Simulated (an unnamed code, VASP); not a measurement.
# PbF2: VASP beside the unnamed code

File POSCAR:

```
PbF2
1.0
    0.0000000000      2.8807545000      2.8807545000
    2.9698500000     -0.0890955000      2.9698500000
    2.9698500000      2.9698500000     -0.0890955000
Pb F
1 2
Direct
    0.0000000000      0.0000000000      0.0000000000
    0.2500000000      0.2500000000      0.2500000000
    0.7500000000      0.7500000000      0.7500000000
```

File INCAR.step1:

```
SYSTEM = PbF2
PREC = Accurate ; ENCUT = 520
ISMEAR = 0 ; SIGMA = 0.05
LREAL = .FALSE. ; LASPH = .TRUE.
NELM = 60 ; NBANDS = 21
GGA = PE ; ALGO = Normal
EDIFF = 1E-4 ; LWAVE = .TRUE.
LCHARG = .FALSE.
```

File INCAR.step2:

```
SYSTEM = PbF2
PREC = Accurate ; ENCUT = 520
EDIFF = 1E-6 ; ISMEAR = 0
SIGMA = 0.05 ; LREAL = .FALSE.
LASPH = .TRUE. ; NELM = 60
ALGO = Normal ; ISIF = 2
LWAVE = .FALSE. ; LCHARG = .FALSE.
METAGGA = R2SCAN ; LMIXTAU = .TRUE.
NBANDS = 21 ; ISTART = 1
```

Contents of KPOINTS:

```
regular mesh
0
G
  8 8 8
  0 0 0
```

Input for the unnamed code:

```yaml
crystal:
  lattice:
    - [0.0, 2.8807545, 2.8807545]
    - [2.96985, -0.0890955, 2.96985]
    - [2.96985, 2.96985, -0.0890955]
  atoms:
    - { symbol: Pb, position: [0.0, 0.0, 0.0] }
    - { symbol: F, position: [0.25, 0.25, 0.25] }
    - { symbol: F, position: [0.75, 0.75, 0.75] }
basis:
  ecutwfc: 500
kpoints:
  mp_grid: { grid: [8, 8, 8] }
hamiltonian:
  xc: r2scan
scf:
  occupations: { method: gaussian, width: 0.05 }
output:
  forces: true
  stress: true
  eigenvalues: true
```

Change from the starting cell: strain -0.0600 x Voigt [0, 0, 0, 1, 0, 0], atoms carried along.

Alike in both runs: task single point; functional r2SCAN; k mesh 8 × 8 × 8; occupations gaussian, width 0.05 eV; no spin polarisation.

|  | VASP | unnamed code |
| --- | --- | --- |
| version | VASP 6.6.1 | unnamed code |
| potentials or method | VASP PAW PBE potentials, release 64 (Pb_d, F) | scalar-relativistic, plane waves, PAW |
| plane-wave cutoff (eV) | 520 | 500 |
| valence electrons in the cell | 28 | 28 |

```tsv
	VASP	unnamed code	unnamed code less VASP
gap on the k mesh at the Fermi level (eV)	4.89	4.90	+0.002
least direct gap on the mesh (eV)	5.05	5.05	-0.002
pressure (GPa)	-0.4	-0.4	+0.08
traceless stress, the component that is largest in VASP (GPa)	2.01	1.95	-0.066
rms of the force components (eV/Å)	0.077	0.073	-0.0039
```

VASP's potentials were made for PBE, not for r2SCAN. Atom by atom the forces differ by 0.004 eV/Å (rms over components). With one functional, cell and mesh, what is left measures potentials, basis and numerics.

Spin-orbit coupling is off throughout.

How long it took:

- unnamed code: 5.7 s of wall time on 1 thread of a virtual AMD Turin (Zen 5), started by `dft run input.yaml --threads 1 --pin off --max-ram 2560MiB --backend cpu --events-out ev --progress --plain --runs-dir out`.

Each time is that of a single run on a shared host, so it is rough. A time includes anything else that the run computed. The unnamed code was a development build.
